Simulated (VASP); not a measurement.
Wanted: the native input for a VASP 6.6.1 run.

* Task: electric field gradients
* Functional: r2SCAN
* Potentials or basis: VASP PAW PBE potentials, release 64 (I)
* Cutoff: 520 eV
* k mesh: 14 × 14 × 14
* Occupations: fermi-dirac, width 0.03 eV
* Spin: no spin polarisation
* Dipole correction: no
* Further INCAR settings: ALGO = Normal; EDIFF = 1e-08; NBANDS = 10

The system is I.

```
CELL_PARAMETERS angstrom
-2.07741 2.07741 2.07741
2.07741 -2.07741 2.07741
2.07741 2.07741 -2.07741
ATOMIC_POSITIONS crystal
I 0.00000 0.00000 0.00000
```

The input as run:

POSCAR

```
I
1.0
   -2.0774101250      2.0774101250      2.0774101250
    2.0774101250     -2.0774101250      2.0774101250
    2.0774101250      2.0774101250     -2.0774101250
I
1
Direct
    0.0000000000      0.0000000000      0.0000000000
```

INCAR.step1

```
SYSTEM = I
PREC = Accurate
ENCUT = 520
ISMEAR = -1
SIGMA = 0.03
LREAL = .FALSE.
LASPH = .TRUE.
NELM = 100
NBANDS = 10
GGA = PE
ALGO = Normal
EDIFF = 1E-4
LWAVE = .TRUE.
LCHARG = .FALSE.
```

INCAR.step2

```
SYSTEM = I
PREC = Accurate
ENCUT = 520
EDIFF = 1E-8
ISMEAR = -1
SIGMA = 0.03
LREAL = .FALSE.
LASPH = .TRUE.
NELM = 100
ALGO = Normal
ISIF = 2
LWAVE = .FALSE.
LCHARG = .FALSE.
METAGGA = R2SCAN
LMIXTAU = .TRUE.
LEFG = .TRUE.
NBANDS = 10
ISTART = 1
```

KPOINTS

```
Automatic mesh
0
G
  14 14 14
  0 0 0
```

Potentials or basis: VASP PAW PBE potentials, release 64 (I).

The run is started by

```bash
$ cat potpaw_PBE.64/I/POTCAR > POTCAR
$ cp INCAR.step1 INCAR
$ mpirun -np 1 vasp_std > vasp.out
$ cp INCAR.step2 INCAR
$ mpirun -np 1 vasp_std > vasp.out
```

Results of the run:

| Quantity | Value |
| --- | --- |
| Pressure | 0.0 GPa |
| Band gap on the k mesh | zero (an odd number of electrons rules out a gap without spin polarisation) |
| Largest electric field gradient by atom | zero within the noise of the run |

Caveat: the PAW data sets were made with another functional, which shifts forces and pressure a little; spin-orbit coupling is left out, which moves the levels of the heavy elements; an odd number of electrons without spin polarisation forces a metal; a magnetic or distorted state may lie lower.

Run time: 4.2 min on 1 thread of Intel Xeon 8259CL (shared host), peak memory 0.18 GiB.
